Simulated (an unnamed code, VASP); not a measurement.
## Hf27H2SO54: VASP beside the unnamed code

```
Hf O S H
1.0
    10.77631    0.00000    0.00000
     5.38815    9.33256    0.00000
     0.00000    0.00000   22.83235
Hf O S H
27 54 1 2
Direct
  0.11111 0.11111 0.14161
  0.44444 0.11111 0.14161
  0.77778 0.11111 0.14161
  0.11111 0.44444 0.14161
  0.44444 0.44444 0.14161
  0.77778 0.44444 0.14161
  0.11111 0.77778 0.14161
  0.44444 0.77778 0.14161
  0.77778 0.77778 0.14161
  0.88590 0.22715 0.27199
  0.22205 0.22344 0.26890
  0.55060 0.22110 0.27027
  0.89038 0.55942 0.26955
  0.22307 0.55218 0.26820
  0.54767 0.56183 0.26939
  0.88968 0.88486 0.27108
  0.21807 0.88821 0.26889
  0.55745 0.88725 0.26851
  0.99923 0.00138 0.39861
  0.33519 0.99796 0.39804
  0.66537 0.99884 0.39745
  0.99491 0.33390 0.39799
  0.32805 0.33482 0.39733
  0.66564 0.33568 0.39869
  0.00516 0.66270 0.39905
  0.33283 0.66387 0.39776
  0.66571 0.66685 0.39699
  0.11287 0.11261 0.42861
  0.44554 0.11721 0.43218
  0.77900 0.10767 0.43202
  0.10802 0.44837 0.43091
  0.44659 0.44559 0.43156
  0.77494 0.45019 0.43080
  0.10920 0.78383 0.42886
  0.43935 0.78089 0.42909
  0.78385 0.77645 0.42965
  0.88889 0.22222 0.17372
  0.22222 0.22222 0.17372
  0.55556 0.22222 0.17372
  0.88889 0.55556 0.17372
  0.22222 0.55556 0.17372
  0.55556 0.55556 0.17372
  0.88889 0.88889 0.17372
  0.22222 0.88889 0.17372
  0.55556 0.88889 0.17372
  0.00096 0.00185 0.30190
  0.33619 0.99649 0.30022
  0.66762 0.00054 0.30301
  0.00512 0.33637 0.30098
  0.33856 0.32910 0.30157
  0.66372 0.33884 0.30120
  0.99786 0.66635 0.30131
  0.33821 0.66320 0.30067
  0.66625 0.66507 0.30471
  0.11361 0.11139 0.23634
  0.44840 0.10790 0.23592
  0.78058 0.11213 0.23916
  0.11062 0.44720 0.23709
  0.44047 0.44664 0.23689
  0.77659 0.44298 0.23797
  0.11234 0.77336 0.23710
  0.43725 0.77979 0.23584
  0.77462 0.77795 0.23698
  0.89526 0.21807 0.36676
  0.22399 0.21847 0.36709
  0.55384 0.22470 0.36749
  0.89276 0.55985 0.36592
  0.21979 0.55909 0.36727
  0.55994 0.55036 0.36637
  0.88638 0.88979 0.36628
  0.22425 0.88991 0.36744
  0.55578 0.88585 0.36587
  0.00000 0.00000 0.10949
  0.33333 0.00000 0.10949
  0.66667 0.00000 0.10949
  0.00000 0.33333 0.10949
  0.33333 0.33333 0.10949
  0.66667 0.33333 0.10949
  0.00000 0.66667 0.10949
  0.33333 0.66667 0.10949
  0.66667 0.66667 0.10949
  0.33300 0.66567 0.51895
  0.28163 0.81080 0.52246
  0.43952 0.44612 0.47236
```

Alike in both runs: task single point; functional PBE; dispersion D3(BJ); k mesh 1 × 1 × 1; occupations gaussian, width 0.03 eV; no spin polarisation.

|  | VASP | unnamed code |
| --- | --- | --- |
| version | VASP 6.6.1 | unnamed code |
| potentials or method | VASP PAW PBE potentials, release 64 (Hf_pv, O, S, H) | scalar-relativistic, plane waves, PAW |
| plane-wave cutoff (eV) | 520 | 420 |
| valence electrons in the cell | 602 | 1034 |

|  | VASP | unnamed code | unnamed code less VASP |
| --- | --- | --- | --- |
| rms of the force components (eV/Å) | 0.664 | 0.655 | -0.0085 |

Atom by atom the forces differ by 0.053 eV/Å (rms over components). VASP's potentials hold 602 valence electrons a cell and the unnamed code's 1034, so a difference there can come from the potentials and not from the codes.

Neither program's run includes spin-orbit coupling.

Run times:

- unnamed code: 2.2 s of wall time on 1 NVIDIA H100 GPU, with 4 threads of an AMD EPYC 7R13 (Zen 3).

Each run was timed once on a host shared with other jobs, which can slow it. A time includes anything else that the run computed. The unnamed code was a development build.
